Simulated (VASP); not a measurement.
C18N, 19 atoms in the cell. The cell holds a slab with vacuum, 19 atoms: a = 7.398 Å, b = 7.398 Å, c = 11.000 Å, α = 90.00°, β = 90.00°, γ = 120.00°. 

```yaml
Program: VASP 6.6.1
Task: single point
Functional: LDA
Potentials_or_basis: VASP PAW LDA potentials, release 64 (C, N)
Cutoff: 520 eV
k_mesh: 2 × 2 × 1
Occupations: gaussian, width 0.05 eV
Spin: collinear spin, ferromagnetic start
Starting_moments: "[0.0, 0.0, 0.0, 0.0, 0.0, 0.0, 0.0, 0.0, 0.0, 0.0, 0.0, 0.0, 0.0, 0.0, 0.0, 0.0, 0.0, 0.0, 0.25] μB"
Dipole_correction: no
Further_INCAR_settings: LREAL = Auto; ALGO = Normal; EDIFF = 1e-07; NBANDS = 58
```

Potentials or basis: VASP PAW LDA potentials, release 64 (C, N).

Run with:

```bash
$ cat potpaw_LDA.64/C/POTCAR potpaw_LDA.64/N/POTCAR > POTCAR
$ mpirun -np 1 vasp_std > vasp.out
```

Hardware: 1 thread of AMD EPYC 9R45 (Zen 5), on a shared host.

**Question.** Estimate the wall time of this run.

**Answer.** It took 6.1 min on 1 thread of AMD EPYC 9R45 (Zen 5), with other jobs on the host, peak memory 0.5 GiB. Counts: scf iterations 28, k points 4.
